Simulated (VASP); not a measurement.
# BaZrO3 (Pm-3m) in VASP: further runs

Runs on BaZrO3. Level: PBE. Tasks: single point.

Program: VASP 6.6.1. These are calculated values, not measurements. Logs are shortened: lines on timing, memory, paths and dates and some standing lists are left out, and cuts for length are marked.

### Step 1. The cell of the first run

Symmetry: Pm-3m, No. 221, cubic system. The conventional cell has a = 4.037 Å, b = 4.037 Å, c = 4.037 Å, α = 90.00°, β = 90.00°, γ = 90.00°. Within 3.8 Å of Ba (site symmetry m-3m) lie 12 O at 2.85 Å and 8 Zr at 3.50 Å. Zr (site symmetry m-3m) has 6 O at 2.02 Å within 2.7 Å. O (site symmetry 4/mmm) has 2 Zr at 2.02 Å within 2.7 Å.

### Step 2. Single point, PBE (strain -4.0%)

Contents of INCAR:

```
PREC = Accurate
ENCUT = 520
EDIFF = 1E-7
ISMEAR = -1
SIGMA = 0.02
LREAL = False
LASPH = True
NELM = 60
ALGO = Normal
ISIF = 2
LWAVE = False
LCHARG = True
GGA = PE
LELF = True
LVHAR = True
NBANDS = 28
```

Contents of KPOINTS:

```
Automatic mesh
0
Gamma
  6 6 6
```

Contents of POSCAR:

```
BaZrO3
1.0
    4.0371407176      0.0000000000      0.0000000000
    0.0000000000      4.0371407176      0.0000000000
    0.0000000000      0.0000000000      4.0371407176
Ba Zr O
1 1 3
Direct
    0.0000000000      0.0000000000      0.0000000000
    0.5000000000      0.5000000000      0.5000000000
    0.5000000000      0.5000000000      0.0000000000
    0.5000000000      0.0000000000      0.5000000000
    0.0000000000      0.5000000000      0.5000000000
```

Potentials or basis: VASP PAW PBE potentials, release 64 (Ba_sv, Zr_sv, O).

Run with:

```sh
$ cat potpaw_PBE.64/Ba_sv/POTCAR potpaw_PBE.64/Zr_sv/POTCAR potpaw_PBE.64/O/POTCAR > POTCAR
$ mpirun -np 1 vasp_std > vasp.out
```

OUTCAR:

```text
PREC = Accurate
   ENCUT = 520
   EDIFF = 1E-7
   ISMEAR = -1
   LREAL = False
   LASPH = True
   NELM = 60
   ISIF = 2
   GGA = PE

 ion  position               nearest neighbor table
   1  0.000  0.000  0.000-   3 2.85   4 2.85   5 2.85   4 2.85   5 2.85   3 2.85   5 2.85   5 2.85
                             3 2.85   4 2.85   4 2.85   3 2.85   2 3.50   2 3.50   2 3.50   2 3.50
   2  0.500  0.500  0.500-   3 2.02   4 2.02   5 2.02   3 2.02   4 2.02   5 2.02   1 3.50   1 3.50
                             1 3.50   1 3.50   1 3.50   1 3.50   1 3.50   1 3.50
   3  0.500  0.500  0.000-   2 2.02   2 2.02   1 2.85   1 2.85   1 2.85   1 2.85
   4  0.500  0.000  0.500-   2 2.02   2 2.02   1 2.85   1 2.85   1 2.85   1 2.85
   5  0.000  0.500  0.500-   2 2.02   2 2.02   1 2.85   1 2.85   1 2.85   1 2.85

  LATTYP: Found a simple cubic cell.
 ALAT       =     4.0371407176

  Lattice vectors:

 A1 = (   4.0371407176,   0.0000000000,   0.0000000000)
 A2 = (   0.0000000000,   4.0371407176,   0.0000000000)
 A3 = (   0.0000000000,   0.0000000000,   4.0371407176)

Analysis of symmetry for initial positions (statically):
=====================================================================
 Subroutine PRICEL returns:
 Original cell was already a primitive cell.

 Routine SETGRP: Setting up the symmetry group for a
 simple cubic supercell.

 Subroutine GETGRP returns: Found 48 space group operations
 (whereof 48 operations were pure point group operations)
 out of a pool of 48 trial point group operations.

The static configuration has the point symmetry O_h .

Analysis of symmetry for dynamics (positions and initial velocities):
=====================================================================
 Subroutine PRICEL returns:
 Original cell was already a primitive cell.

 Routine SETGRP: Setting up the symmetry group for a
 simple cubic supercell.

 Subroutine GETGRP returns: Found 48 space group operations
 (whereof 48 operations were pure point group operations)
 out of a pool of 48 trial point group operations.

The dynamic configuration has the point symmetry O_h .

 Subroutine INISYM returns: Found 48 space group operations
 (whereof 48 operations are pure point group operations),
 and found     1 'primitive' translations

----------------------------------------------------------------------------------------

                                     Primitive cell
[... 91 lines left out ...]
   NELM   =     60;   NELMIN=  2; NELMDL= -5     # of ELM steps
   EDIFF  = 0.1E-06   stopping-criterion for ELM
   LREAL  =      F    real-space projection
   EDIFFG = 0.1E-05   stopping-criterion for IOM
   NSW    =      0    number of steps for IOM
   IBRION =     -1    ionic relax: 0-MD 1-quasi-New 2-CG
   NFREE  =      0    steps in history (QN), initial steepest desc. (CG)
   ISIF   =      2    stress and relaxation
   ISYM   =      2    0-nonsym 1-usesym 2-fastsym
   POTIM  = 0.5000    time-step for ionic-motion
   TEBEG  =    0.0;   TEEND  =   0.0 temperature during run
   PSTRESS=    0.0 pullay stress
   NELECT =      40.0000    total number of electrons
   NUPDOWN=      -1.0000    fix difference up-down
   EMIN   =  10.00;   EMAX   =-10.00  energy-range for DOS
   EFERMI =   0.00;   METHOD = LEGACY
   ISMEAR =    -1;   SIGMA  =   0.02  broadening in eV -4-tet -1-fermi 0-gaus
   EFERMI_NEDOS =   21; number of points for ismear=-14 and -15
   IALGO  =     38    algorithm
   IMIX   =      4    mixing-type and parameters
     AMIX     =   0.40;   BMIX     =  1.00
     AMIX_MAG =   1.60;   BMIX_MAG =  1.00
  volume/ion in A,a.u.               =      13.16        88.81
  Fermi-wavevector in a.u.,A,eV,Ry     =   1.386823  2.620715 26.167775  1.923277
  Thomas-Fermi vector in A             =   2.511102
   LORBIT       =      0    0 simple, 1 ext, 2 COOP (PROOUT), +10 PAW based schemes
   GGA     = PE    functional components
   LHFCALC =     F    Hartree Fock is set to
   AEXX    =    0.0000 exact exchange contribution
   IVDW    =     0    specifies the selected vdW correction
   LEPSILON=     F    determine dielectric tensor
   LRPA    =     F    only Hartree local field effects (RPA)
 non-spin polarized calculation
  energy-cutoff  :      520.00
  volume of cell :       65.80
 maximum number of plane-waves:      1800
   NGX = 15   NGY = 15   NGZ = 15

 number of electron      39.9999976 magnetization

 Free energy of the ion-electron system (eV)
  ---------------------------------------------------
  ext. energy  EPLUGINS =         0.00000000
  ---------------------------------------------------
  free energy    TOTEN  =       -40.88430600 eV

  energy without entropy =      -40.88430600  energy(sigma->0) =      -40.88430600

 E-fermi :   5.1805     XC(G=0): -11.3507

 val. band max:        4.6359709075   @ k =   0.5000   0.5000   0.5000
 cond. band min:       8.0490986693   @ k =   0.0000   0.0000   0.0000
 fundamental gap:      3.4131277618
 Fermi energy:         5.1805016324

 k-point     1 :       0.0000    0.0000    0.0000
  band No.  band energies     occupation
      1     -41.6837      2.00000
      2     -20.3676      2.00000
      3     -20.0231      2.00000
      4     -20.0231      2.00000
      5     -20.0231      2.00000
      6     -11.9013      2.00000
[... 609 lines left out ...]
     27      14.5445      0.00000
     28      14.5445      0.00000

------------------------ aborting loop because EDIFF is reached ----------------------------------------

  FORCE on cell =-STRESS in cart. coord.  units (eV):
  Direction    XX          YY          ZZ          XY          YZ          ZX
  --------------------------------------------------------------------------------------
  -------------------------------------------------------------------------------------
  Total       12.1816777     12.1816777     12.1816777      0.0000000     -0.0000000      0.0000000
  in kB      296.6169917    296.6169917    296.6169917      0.0000000     -0.0000000      0.0000000
  external PRESSURE =     296.6169917 kB  Pullay stress =       0.0000000 kB

 VOLUME and BASIS-vectors are now :
 -----------------------------------------------------------------------------
  energy-cutoff  :      520.00
  volume of cell :       65.80
      direct lattice vectors                 reciprocal lattice vectors
     4.037140718  0.000000000  0.000000000     0.247700061  0.000000000  0.000000000
     0.000000000  4.037140718  0.000000000     0.000000000  0.247700061  0.000000000
     0.000000000  0.000000000  4.037140718     0.000000000  0.000000000  0.247700061

 POSITION                                       TOTAL-FORCE (eV/Angst)
 -----------------------------------------------------------------------------------
      0.00000      0.00000      0.00000         0.000000      0.000000      0.000000
      2.01857      2.01857      2.01857         0.000000      0.000000      0.000000
      2.01857      2.01857      0.00000         0.000000      0.000000      0.000000
      2.01857      0.00000      2.01857         0.000000      0.000000      0.000000
      0.00000      2.01857      2.01857         0.000000      0.000000      0.000000
 -----------------------------------------------------------------------------------
    total drift:                                0.000000      0.000000     -0.000000

  FREE ENERGIE OF THE ION-ELECTRON SYSTEM (eV)
  ---------------------------------------------------
  free  energy   TOTEN  =       -40.8843059978 eV

  energy  without entropy=      -40.8843059978  energy(sigma->0) =      -40.88430600
```

stdout:

```text
POSCAR found type information on POSCAR BaZrO
 POSCAR found :  3 types and       5 ions
 scaLAPACK will be used
 LDA part: xc-table for (Slater+PW92), standard interpolation
 POSCAR, INCAR and KPOINTS ok, starting setup
 FFT: planning ... GRIDC
 FFT: planning ... GRID_SOFT
 FFT: planning ... GRID
 WAVECAR not read
 entering main loop
```

It took 18 s on 1 thread of AMD EPYC 9R45 (Zen 5), shared host; peak memory 0.16 GiB.

Results:

```
Free energy            : -40.8843 eV
Pressure               : 29.7 GPa
Band gap on the k mesh : 3.41 eV (least direct gap 3.46 eV)
```

Caveat: the cell differs from its parent crystal (strain -4.0%); the cell stands under pressure; spin-orbit coupling is left out, which moves the levels of the heavy elements. A k mesh can miss the band edges.

(Continued in part 2 of 2.)
